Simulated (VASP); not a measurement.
# MgSe (Fm-3m) in VASP: notebook, part 2 of 2

VASP 6.6.1. Earlier steps stand in the parts before.

## (4) Single point, PBE

Input file INCAR:

```
SYSTEM = MgSe
PREC = Accurate ; ENCUT = 600
EDIFF = 1E-6 ; ISMEAR = 0
SIGMA = 0.01 ; LREAL = .False.
LASPH = .True. ; NELM = 120
ALGO = Normal ; ISIF = 2
LWAVE = .False. ; LCHARG = .True.
GGA = PE ; LELF = .True.
LVHAR = .True. ; NBANDS = 11
GGA_COMPAT = .False.
```

Input file KPOINTS:

```
Automatic mesh
0
Gamma
  12 12 12
  0 0 0
```

Input file POSCAR:

```
MgSe
1.0
    0.0000000000      2.7362693762      2.7362693762
    2.7362693762      0.0000000000      2.7362693762
    2.7362693762      2.7362693762      0.0000000000
Mg Se
1 1
Direct
    0.0000000000      0.0000000000      0.0000000000
    0.5000000000      0.5000000000      0.5000000000
```

Potentials or basis: VASP PAW PBE potentials, release 64 (Mg, Se).

Launch:

```sh
$ cat potpaw_PBE.64/Mg/POTCAR potpaw_PBE.64/Se/POTCAR > POTCAR
$ mpirun -np 1 vasp_std > vasp.out
```

OUTCAR:

```text
SYSTEM = MgSe
   PREC = Accurate
   ENCUT = 600
   EDIFF = 1E-6
   ISMEAR = 0
   LREAL = .False.
   LASPH = .True.
   NELM = 120
   ISIF = 2
   GGA = PE

 ion  position               nearest neighbor table
   1  0.000  0.000  0.000-   2 2.74   2 2.74   2 2.74   2 2.74   2 2.74   2 2.74
   2  0.500  0.500  0.500-   1 2.74   1 2.74   1 2.74   1 2.74   1 2.74   1 2.74

  LATTYP: Found a face centered cubic cell.
 ALAT       =     5.4725387524

  Lattice vectors:

 A1 = (   0.0000000000,   2.7362693762,   2.7362693762)
 A2 = (   2.7362693762,   0.0000000000,   2.7362693762)
 A3 = (   2.7362693762,   2.7362693762,   0.0000000000)

Analysis of symmetry for initial positions (statically):
=====================================================================
 Subroutine PRICEL returns:
 Original cell was already a primitive cell.

 Routine SETGRP: Setting up the symmetry group for a
 face centered cubic supercell.

 Subroutine GETGRP returns: Found 48 space group operations
 (whereof 48 operations were pure point group operations)
 out of a pool of 48 trial point group operations.

The static configuration has the point symmetry O_h .

Analysis of symmetry for dynamics (positions and initial velocities):
=====================================================================
 Subroutine PRICEL returns:
 Original cell was already a primitive cell.

 Routine SETGRP: Setting up the symmetry group for a
 face centered cubic supercell.

 Subroutine GETGRP returns: Found 48 space group operations
 (whereof 48 operations were pure point group operations)
 out of a pool of 48 trial point group operations.

The dynamic configuration has the point symmetry O_h .

 Subroutine INISYM returns: Found 48 space group operations
 (whereof 48 operations are pure point group operations),
 and found     1 'primitive' translations

----------------------------------------------------------------------------------------

[... 114 lines left out ...]
  Fermi-wavevector in a.u.,A,eV,Ry     =   0.949735  1.794740 12.272420  0.901997
  Thomas-Fermi vector in A             =   2.078046
   LORBIT       =      0    0 simple, 1 ext, 2 COOP (PROOUT), +10 PAW based schemes
   GGA     = PE    functional components
   LHFCALC =     F    Hartree Fock is set to
   AEXX    =    0.0000 exact exchange contribution
   IVDW    =     0    specifies the selected vdW correction
   LEPSILON=     F    determine dielectric tensor
   LRPA    =     F    only Hartree local field effects (RPA)
 non-spin polarized calculation
 Gauss-broadening in eV      SIGMA  =   0.01
  energy-cutoff  :      600.00
  volume of cell :       40.97
 maximum number of plane-waves:      1391
   NGX = 15   NGY = 15   NGZ = 15

 number of electron       8.0000000 magnetization

 Free energy of the ion-electron system (eV)
  ---------------------------------------------------
  ext. energy  EPLUGINS =         0.00000000
  ---------------------------------------------------
  free energy    TOTEN  =        -7.48856992 eV

  energy without entropy =       -7.48856992  energy(sigma->0) =       -7.48856992

 E-fermi :   3.2294     XC(G=0):  -9.4420

 val. band max:        3.1282637890   @ k =   0.0000   0.0000   0.0000
 cond. band min:       4.9107520920   @ k =   0.5000   0.5000   0.0000
 fundamental gap:      1.7824883031
 Fermi energy:         3.2293793256

 k-point     1 :       0.0000    0.0000    0.0000
  band No.  band energies     occupation
      1      -9.7507      2.00000
      2       3.1283      2.00000
      3       3.1283      2.00000
      4       3.1283      2.00000
      5       5.6465      0.00000
      6      10.5443      0.00000
      7      10.5443      0.00000
      8      10.5443      0.00000
      9      13.0771      0.00000
     10      13.0771      0.00000
     11      14.0929      0.00000
[... 309 lines left out ...]
 k-point    24 :      -0.4167    0.1667    0.0000
  band No.  band energies     occupation
      1      -8.5627      2.00000
      2      -1.4251      2.00000
      3       1.3170      2.00000
      4       2.3231      2.00000
      5       7.5849      0.00000
      6       8.8736      0.00000
      7       9.9474      0.00000
      8      12.6724      0.00000
      9      14.1326      0.00000
     10      15.1717      0.00000
     11      15.3759      0.00000

 [... further k-points ...]
[... 5 lines left out ...]
  --------------------------------------------------------------------------------------
  -------------------------------------------------------------------------------------
  Total        0.2830841      0.2830841      0.2830841     -0.0000000     -0.0000000      0.0000000
  in kB       11.0692820     11.0692820     11.0692820     -0.0000000     -0.0000000      0.0000000
  external PRESSURE =      11.0692820 kB  Pullay stress =       0.0000000 kB

 VOLUME and BASIS-vectors are now :
 -----------------------------------------------------------------------------
  energy-cutoff  :      600.00
  volume of cell :       40.97
      direct lattice vectors                 reciprocal lattice vectors
     0.000000000  2.736269376  2.736269376    -0.182730547  0.182730547  0.182730547
     2.736269376  0.000000000  2.736269376     0.182730547 -0.182730547  0.182730547
     2.736269376  2.736269376  0.000000000     0.182730547  0.182730547 -0.182730547

 POSITION                                       TOTAL-FORCE (eV/Angst)
 -----------------------------------------------------------------------------------
      0.00000      0.00000      0.00000        -0.000000      0.000000     -0.000000
      2.73627      2.73627      2.73627         0.000000     -0.000000      0.000000
 -----------------------------------------------------------------------------------
    total drift:                               -0.000000     -0.000000      0.000000

  FREE ENERGIE OF THE ION-ELECTRON SYSTEM (eV)
  ---------------------------------------------------
  free  energy   TOTEN  =        -7.4885699225 eV

  energy  without entropy=       -7.4885699225  energy(sigma->0) =       -7.48856992
```

Run time: 41 s. Hardware: 1 thread of Intel Xeon 8259CL, shared host; peak memory 0.2 GiB.

What came out:

| Item | Value |
| --- | --- |
| Free energy | -7.4886 eV |
| Pressure | 1.1 GPa |
| Band gap on the k mesh | 1.78 eV, indirect (least direct gap 2.52 eV) |

A k mesh can miss the band edges. PBE gaps usually lie below the measured ones, often by a third to a half.

## (5) Overview

| level | k mesh | cutoff (eV) | gap on the mesh (eV) | pressure (GPa) |
| --- | --- | --- | --- | --- |
| r2SCAN | 6 × 6 × 6 | 660 | 2.44 | -0.3 |
| PBE | 10 × 10 × 10 | 600 | 1.78 | 1.1 |
| PBE | 12 × 12 × 12 | 600 | 1.78 | 1.1 |

Alike in all rows: task single point; potentials or basis VASP PAW PBE potentials, release 64 (Mg, Se); no spin polarisation; cell as given; smearing gaussian 0.01 eV.

On the cell as given the gap runs from 1.78 eV (PBE) to 2.44 eV (r2SCAN); the meshes differ, which moves gaps too. The pressure there spans -0.3 GPa (r2SCAN) to 1.1 GPa (PBE); a positive pressure means that this level wants a larger cell, a negative one a smaller.

Caveats: the PAW data sets were made with another functional, which shifts forces and pressure a little (some runs).

Absolute energies hang on the potentials; compare differences alone.
